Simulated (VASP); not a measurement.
# Ni (Fm-3m) in VASP: further runs

Ni is run at these levels: PBE; tasks: single point, relaxation of cell and atoms.

Everything below comes from runs of VASP 6.6.1. Logs are shortened: lines on timing, memory, paths and dates and some standing lists are left out, and cuts for length are marked.

### Step 1. The cell of the first run

Symmetry: Fm-3m, No. 225, cubic system. The conventional cell has a = 3.511 Å, b = 3.511 Å, c = 3.511 Å, α = 90.00°, β = 90.00°, γ = 90.00°. Ni (site symmetry m-3m) has 12 Ni at 2.48 Å within 3.3 Å.

### Step 2. Single point, PBE

The input, INCAR:

```
SYSTEM = Ni
PREC     = Accurate       ! precision mode
ENCUT    = 600            ! plane-wave cutoff, eV
EDIFF    = 1E-6           ! SCF threshold, eV
ISMEAR   = 1              ! smearing method
SIGMA    = 0.1            ! smearing width, eV
LREAL    = .False.        ! projectors in reciprocal space
LASPH    = .True.         ! aspherical terms in the spheres
NELM     = 120            ! most SCF steps
ALGO     = Normal         ! electronic algorithm
ISIF     = 2              ! what is computed and relaxed
LWAVE    = .False.        ! write WAVECAR
LCHARG   = .False.        ! write CHGCAR
GGA      = PE             ! functional
NBANDS   = 11             ! bands
GGA_COMPAT= .False.
```

The input, KPOINTS:

```
Automatic mesh
0
Gamma
  19 19 19
  0 0 0
```

The input, POSCAR:

```
Ni
1.0
    0.0000000000      1.7557348615      1.7557348615
    1.7557348615      0.0000000000      1.7557348615
    1.7557348615      1.7557348615      0.0000000000
Ni
1
Direct
    0.0000000000      0.0000000000      0.0000000000
```

Potentials or basis: VASP PAW PBE potentials, release 64 (Ni).

Started as:

```sh
cat potpaw_PBE.64/Ni/POTCAR > POTCAR
mpirun -np 1 vasp_std > vasp.out
```

OUTCAR:

```text
SYSTEM = Ni
   PREC = Accurate
   ENCUT = 600
   EDIFF = 1E-6
   ISMEAR = 1
   LREAL = .False.
   LASPH = .True.
   NELM = 120
   ISIF = 2
   GGA = PE

 ion  position               nearest neighbor table
   1  0.000  0.000  0.000-

  LATTYP: Found a face centered cubic cell.
 ALAT       =     3.5114697230

  Lattice vectors:

 A1 = (   0.0000000000,   1.7557348615,   1.7557348615)
 A2 = (   1.7557348615,   0.0000000000,   1.7557348615)
 A3 = (   1.7557348615,   1.7557348615,   0.0000000000)

Analysis of symmetry for initial positions (statically):
[... 5 lines left out ...]
 face centered cubic supercell.

 Subroutine GETGRP returns: Found 48 space group operations
 (whereof 48 operations were pure point group operations)
 out of a pool of 48 trial point group operations.

The static configuration has the point symmetry O_h .

Analysis of symmetry for dynamics (positions and initial velocities):
[... 5 lines left out ...]
 face centered cubic supercell.

 Subroutine GETGRP returns: Found 48 space group operations
 (whereof 48 operations were pure point group operations)
 out of a pool of 48 trial point group operations.

The dynamic configuration has the point symmetry O_h .

 Subroutine INISYM returns: Found 48 space group operations
 (whereof 48 operations are pure point group operations),
 and found     1 'primitive' translations

----------------------------------------------------------------------------------------

                                     Primitive cell

  volume of cell :      10.8245

  direct lattice vectors                    reciprocal lattice vectors
     0.000000000  1.755734861  1.755734861    -0.284781040  0.284781040  0.284781040
     1.755734861  0.000000000  1.755734861     0.284781040 -0.284781040  0.284781040
     1.755734861  1.755734861  0.000000000     0.284781040  0.284781040 -0.284781040

  length of vectors
     2.482984053  2.482984053  2.482984053     0.493255230  0.493255230  0.493255230

  position of ions in fractional coordinates (direct lattice)
     0.000000000  0.000000000  0.000000000

  ion indices of the primitive-cell ions
   primitive index   ion index
                 1           1

----------------------------------------------------------------------------------------

 KPOINTS: Automatic mesh

Automatic generation of k-mesh.
 Grid dimensions read from file:
 generate k-points for:   19   19   19

 Generating k-lattice:

  Cartesian coordinates                     Fractional coordinates (reciprocal lattice)
    -0.014988476  0.014988476  0.014988476     0.052631579  0.000000000  0.000000000
     0.014988476 -0.014988476  0.014988476     0.000000000  0.052631579  0.000000000
     0.014988476  0.014988476 -0.014988476     0.000000000  0.000000000  0.052631579

  Length of vectors
     0.025960802  0.025960802  0.025960802

  Shift w.r.t. Gamma in fractional coordinates (k-lattice)
     0.000000000  0.000000000  0.000000000

 Subroutine IBZKPT returns following result:
 ===========================================

 Found    220 irreducible k-points:

 Following reciprocal coordinates:
            Coordinates               Weight
  0.000000  0.000000  0.000000      1.000000
  0.052632  0.000000  0.000000      8.000000
  0.105263  0.000000  0.000000      8.000000
  0.157895  0.000000  0.000000      8.000000
  0.210526  0.000000  0.000000      8.000000
  0.263158  0.000000  0.000000      8.000000
[... 16 lines left out ...]
 -0.315789  0.052632  0.000000     24.000000
 -0.263158  0.052632  0.000000     24.000000
 [... further k-points ...]
   k-points           NKPTS =    220   k-points in BZ     NKDIM =    220   number of bands    NBANDS=     11
   number of dos      NEDOS =    301   number of ions     NIONS =      1
   total plane-waves  NPLWV =   8000
   dimension x,y,z NGX =    20 NGY =   20 NGZ =   20
   dimension x,y,z NGXF=    40 NGYF=   40 NGZF=   40
   ions per type =               1
   NGX,Y,Z   is equivalent  to a cutoff of  13.39, 13.39, 13.39 a.u.
   NGXF,Y,Z  is equivalent  to a cutoff of  26.78, 26.78, 26.78 a.u.
 SYSTEM =  Ni
   PREC   = accura    normal or accurate (medium, high low for compatibility)
   ISTART =      0    job   : 0-new  1-cont  2-samecut
   ICHARG =      2    charge: 1-file 2-atom 10-const
   ISPIN  =      1    spin polarized calculation?
   LNONCOLLINEAR =      F non collinear calculations
   LSORBIT =      F    spin-orbit coupling
   LASPH  =      T    aspherical Exc in radial PAW
   ENCUT  =  600.0 eV  44.10 Ry    6.64 a.u.   4.96  4.96  4.96*2*pi/ulx,y,z
   NELM   =    120;   NELMIN=  2; NELMDL= -5     # of ELM steps
   EDIFF  = 0.1E-05   stopping-criterion for ELM
   LREAL  =      F    real-space projection
   EDIFFG = 0.1E-04   stopping-criterion for IOM
   NSW    =      0    number of steps for IOM
   IBRION =     -1    ionic relax: 0-MD 1-quasi-New 2-CG
   NFREE  =      0    steps in history (QN), initial steepest desc. (CG)
   ISIF   =      2    stress and relaxation
   ISYM   =      2    0-nonsym 1-usesym 2-fastsym
   POTIM  = 0.5000    time-step for ionic-motion
   TEBEG  =    0.0;   TEEND  =   0.0 temperature during run
   PSTRESS=    0.0 pullay stress
   NELECT =      10.0000    total number of electrons
   NUPDOWN=      -1.0000    fix difference up-down
   EMIN   =  10.00;   EMAX   =-10.00  energy-range for DOS
   EFERMI =   0.00;   METHOD = LEGACY
   ISMEAR =     1;   SIGMA  =   0.10  broadening in eV -4-tet -1-fermi 0-gaus
   EFERMI_NEDOS =   21; number of points for ismear=-14 and -15
   IALGO  =     38    algorithm
   IMIX   =      4    mixing-type and parameters
     AMIX     =   0.40;   BMIX     =  1.00
     AMIX_MAG =   1.60;   BMIX_MAG =  1.00
  volume/ion in A,a.u.               =      10.82        73.05
  Fermi-wavevector in a.u.,A,eV,Ry     =   1.594432  3.013039 34.588897  2.542212
  Thomas-Fermi vector in A             =   2.692507
   LORBIT       =      0    0 simple, 1 ext, 2 COOP (PROOUT), +10 PAW based schemes
   GGA     = PE    functional components
   LHFCALC =     F    Hartree Fock is set to
   AEXX    =    0.0000 exact exchange contribution
   IVDW    =     0    specifies the selected vdW correction
   LEPSILON=     F    determine dielectric tensor
   LRPA    =     F    only Hartree local field effects (RPA)
 non-spin polarized calculation
 Methfessel and Paxton  Order N= 1 SIGMA  =   0.10
  energy-cutoff  :      600.00
  volume of cell :       10.82
 maximum number of plane-waves:       372
   NGX =  9   NGY =  9   NGZ =  9

 number of electron      10.0000008 magnetization

 Free energy of the ion-electron system (eV)
  ---------------------------------------------------
  ext. energy  EPLUGINS =         0.00000000
  ---------------------------------------------------
  free energy    TOTEN  =        -5.40991357 eV

  energy without entropy =       -5.40652627  energy(sigma->0) =       -5.40878447

 E-fermi :   9.2439     XC(G=0): -13.2842

 val. band max:        9.2415309244   @ k =  -0.4737   0.4737   0.0000
 cond. band min:       9.2457155574   @ k =  -0.3684   0.3684   0.1053
 fundamental gap:      0.0041846330
 Fermi energy:         9.2439017046

 k-point     1 :       0.0000    0.0000    0.0000
  band No.  band energies     occupation
      1       0.3851      2.00000
      2       7.3938      2.00000
      3       7.3938      2.00000
      4       7.3938      2.00000
      5       8.4994      2.00000
      6       8.4994      2.00000
      7      33.1333      0.00000
      8      37.1072      0.00000
      9      37.1072      0.00000
     10      37.1072      0.00000
     11      40.1252      0.00000

 k-point     2 :       0.0526    0.0000    0.0000
  band No.  band energies     occupation
      1       0.4942      2.00000
      2       7.3636      2.00000
      3       7.4189      2.00000
      4       7.4189      2.00000
      5       8.4885      2.00000
      6       8.4885      2.00000
      7      32.8224      0.00000
      8      35.6475      0.00000
      9      36.8499      0.00000
     10      36.8499      0.00000
     11      40.5058      0.00000

 k-point     3 :       0.1053    0.0000    0.0000
  band No.  band energies     occupation
      1       0.8172      2.00000
      2       7.2802      2.00000
      3       7.4852      2.00000
      4       7.4852      2.00000
      5       8.4643      2.00000
      6       8.4643      2.00000
      7      31.2436      0.00000
      8      34.3946      0.00000
      9      36.3202      0.00000
     10      36.3202      0.00000
     11      41.2322      0.00000

 k-point     4 :       0.1579    0.0000    0.0000
  band No.  band energies     occupation
      1       1.3408      2.00000
      2       7.1659      2.00000
      3       7.5635      2.00000
      4       7.5635      2.00000
      5       8.4552      2.00000
      6       8.4552      2.00000
      7      28.6786      0.00000
      8      33.9701      0.00000
      9      35.7748      0.00000
     10      35.7748      0.00000
     11      41.1730      0.00000

 k-point     5 :       0.2105    0.0000    0.0000
  band No.  band energies     occupation
      1       2.0368      2.00000
      2       7.0581      2.00000
      3       7.6070      2.00000
      4       7.6070      2.00000
      5       8.5049      2.00000
      6       8.5049      2.00000
      7      25.9773      0.00000
      8      33.5951      0.00000
      9      35.3008      0.00000
     10      35.3008      0.00000
     11      41.3085      0.00000

 k-point     6 :       0.2632    0.0000    0.0000
  band No.  band energies     occupation
      1       2.8493      2.00000
      2       7.0178      2.00000
      3       7.5874      2.00000
      4       7.5874      2.00000
      5       8.6352      2.00000
      6       8.6352      2.00000
      7      23.3524      0.00000
      8      33.1267      0.00000
      9      34.9201      0.00000
     10      34.9201      0.00000
     11      40.2811      0.00000

 k-point     7 :       0.3158    0.0000    0.0000
  band No.  band energies     occupation
      1       3.6667      2.00000
      2       7.1473      2.00000
      3       7.5231      2.00000
      4       7.5231      2.00000
      5       8.8170      2.00000
      6       8.8170      2.00000
      7      20.8794      0.00000
      8      32.6214      0.00000
      9      34.6340      0.00000
     10      34.6340      0.00000
     11      39.1342      0.00000

 k-point     8 :       0.3684    0.0000    0.0000
  band No.  band energies     occupation
      1       4.3106      2.00000
      2       7.4478      2.00000
      3       7.4478      2.00000
      4       7.5855      2.00000
      5       9.0020      2.00330
      6       9.0020      2.00330
      7      18.6308      0.00000
      8      32.1663      0.00000
      9      34.4363      0.00000
     10      34.4363      0.00000
     11      38.1827      0.00000
[... 141 lines left out ...]
 k-point    19 :       0.4737    0.0526    0.0000
  band No.  band energies     occupation
      1       4.8383      2.00000
      2       7.3043      2.00000
      3       7.4043      2.00000
      4       8.3475      2.00000
      5       9.2400      1.06587
      6       9.7494     -0.00000
      7      15.8586      0.00000
      8      31.2187      0.00000
      9      33.1260      0.00000
     10      33.6756      0.00000
     11      38.1095      0.00000

 k-point    20 :      -0.4737    0.0526    0.0000
  band No.  band energies     occupation
      1       4.8772      2.00000
      2       7.2972      2.00000
      3       7.3877      2.00000
      4       8.5037      2.00000
      5       9.2267      1.28677
      6       9.9497     -0.00000
      7      15.3999      0.00000
      8      31.0558      0.00000
      9      33.3013      0.00000
     10      33.6030      0.00000
     11      37.8853      0.00000

 k-point    21 :      -0.4211    0.0526    0.0000
  band No.  band energies     occupation
      1       4.7967      2.00000
      2       7.3277      2.00000
      3       7.4060      2.00000
      4       8.2334      2.00000
      5       9.1314      2.06742
      6       9.6710     -0.00000
      7      16.2774      0.00000
      8      30.9923      0.00000
      9      33.2223      0.00000
     10      34.3003      0.00000
     11      37.5508      0.00000

 k-point    22 :      -0.3684    0.0526    0.0000
  band No.  band energies     occupation
      1       4.5330      2.00000
      2       7.3897      2.00000
      3       7.4569      2.00000
      4       7.6519      2.00000
      5       8.9681      2.00068
      6       9.3484     -0.05840
      7      18.0071      0.00000
      8      31.0295      0.00000
      9      33.4264      0.00000
     10      35.1783      0.00000
     11      37.4304      0.00000

 k-point    23 :      -0.3158    0.0526    0.0000
  band No.  band energies     occupation
      1       3.9879      2.00000
      2       7.1727      2.00000
      3       7.4724      2.00000
      4       7.5307      2.00000
      5       8.7635      2.00000
      6       9.0983      2.05914
      7      20.1661      0.00000
      8      31.1731      0.00000
      9      33.8640      0.00000
     10      36.0785      0.00000
     11      37.6550      0.00000

 k-point    24 :      -0.2632    0.0526    0.0000
  band No.  band energies     occupation
      1       3.2120      2.00000
      2       6.9838      2.00000
      3       7.5529      2.00000
      4       7.6073      2.00000
      5       8.5563      2.00000
      6       8.8779      2.00000
      7      22.5784      0.00000
      8      31.4249      0.00000
      9      34.4521      0.00000
     10      36.6703      0.00000
     11      38.5089      0.00000

 [... further k-points ...]
[... 5 lines left out ...]
  --------------------------------------------------------------------------------------
  -------------------------------------------------------------------------------------
  Total       -0.0100922     -0.0100922     -0.0100922      0.0000000      0.0000000      0.0000000
  in kB       -1.4937929     -1.4937929     -1.4937929      0.0000000      0.0000000      0.0000000
  external PRESSURE =      -1.4937929 kB  Pullay stress =       0.0000000 kB

 VOLUME and BASIS-vectors are now :
 -----------------------------------------------------------------------------
  energy-cutoff  :      600.00
  volume of cell :       10.82
      direct lattice vectors                 reciprocal lattice vectors
     0.000000000  1.755734861  1.755734861    -0.284781040  0.284781040  0.284781040
     1.755734861  0.000000000  1.755734861     0.284781040 -0.284781040  0.284781040
     1.755734861  1.755734861  0.000000000     0.284781040  0.284781040 -0.284781040

 POSITION                                       TOTAL-FORCE (eV/Angst)
 -----------------------------------------------------------------------------------
      0.00000      0.00000      0.00000         0.000000      0.000000      0.000000
 -----------------------------------------------------------------------------------
    total drift:                                0.000000      0.000000      0.000000

  FREE ENERGIE OF THE ION-ELECTRON SYSTEM (eV)
  ---------------------------------------------------
  free  energy   TOTEN  =        -5.4099135730 eV

  energy  without entropy=       -5.4065262662  energy(sigma->0) =       -5.40878447
```

Wall time 25 s (1 thread of Intel Xeon Platinum 8488C (Sapphire Rapids), shared host); peak memory 0.14 GiB.

What came out:

| Item | Value |
| --- | --- |
| Free energy | -5.4099 eV |
| Pressure | -0.1 GPa |
| Band gap on the k mesh | zero (band 5 reaches 9.41 eV, above the bottom of band 6 at 8.46 eV) |

Caveat: the run has no spin polarisation.

### Step 3. Relaxation of cell and atoms, PBE

This run uses another cell than the first one, of 10.49 Å³/atom, 0.969 times its volume.

The input, INCAR:

```
SYSTEM = Ni
PREC     = Accurate       ! precision mode
ENCUT    = 600            ! plane-wave cutoff, eV
EDIFF    = 1E-7           ! SCF threshold, eV
ISMEAR   = 1              ! smearing method
SIGMA    = 0.1            ! smearing width, eV
LREAL    = .FALSE.        ! projectors in reciprocal space
LASPH    = .TRUE.         ! aspherical terms in the spheres
NELM     = 120            ! most SCF steps
ALGO     = Normal         ! electronic algorithm
ISIF     = 3              ! what is computed and relaxed
LWAVE    = .FALSE.        ! write WAVECAR
LCHARG   = .FALSE.        ! write CHGCAR
GGA      = PE             ! functional
IBRION   = 2              ! ionic algorithm
NSW      = 80             ! ionic steps
EDIFFG   = -0.005         ! ionic threshold
GGA_COMPAT= .FALSE.      
NELMIN   = 4
```

The input, KPOINTS:

```
Automatic mesh
0
G
  19 19 19
  0 0 0
```

The input, POSCAR:

```
Ni
1.0
    0.0000000000      1.7375729000      1.7375729000
    1.7375729000      0.0000000000      1.7375729000
    1.7375729000      1.7375729000      0.0000000000
Ni
1
Direct
    0.0000000000      0.0000000000      0.0000000000
```

Potentials or basis: VASP PAW PBE potentials, release 64 (Ni).

Started as:

```sh
cat potpaw_PBE.64/Ni/POTCAR > POTCAR
mpirun -np 1 vasp_std > vasp.out
```

It took 51 s on 1 thread of Intel Xeon Platinum 8488C (Sapphire Rapids), shared host; peak memory 0.15 GiB.

The run converged. Its results:

```yaml
Free_energy: -5.4097 eV
Relaxed_volume: 10.81 Å³/atom
Relaxed_cell: a = 2.482 Å, b = 2.482 Å, c = 2.482 Å, α = 60.00°, β = 60.00°, γ = 60.00°
Space_group_after_relaxing_to_0.05_Å: Fm-3m (No. 225)
Energy_gained_by_relaxing: 6.4 meV/atom
Ionic_steps: 3
Pressure_after_relaxing: 0.0 GPa
Band_gap_on_the_k_mesh: zero (band 5 reaches 9.43 eV, above the bottom of band 6 at 8.47 eV)
```

Step by step:
```
step  energy change (eV)  largest force (eV/Å)  pressure (GPa)  volume (Å³)
   1              0.0000                0.0000            6.54        10.49
   2              0.0000                0.0000           -5.76        11.16
   3             -0.0064                0.0000           -0.01        10.81
```

Final structure:
```
Ni
1.0
     0.00000    1.75522    1.75522
     1.75522    0.00000    1.75522
     1.75522    1.75522    0.00000
Ni
1
Direct
  0.00000 0.00000 0.00000
```

Levels at points of the mesh, in eV from the Fermi level:
```
           k point  band 2  band 3  band 4  band 5  band 6  band 7  band 8  band 9
(0.00, 0.00, 0.00)   -1.85   -1.85   -1.85   -0.75   -0.75   23.90   27.88   27.88
```

Caveat: the run has no spin polarisation. Spin polarisation is off, so any magnetic state and its effect on volume and gap are missing.
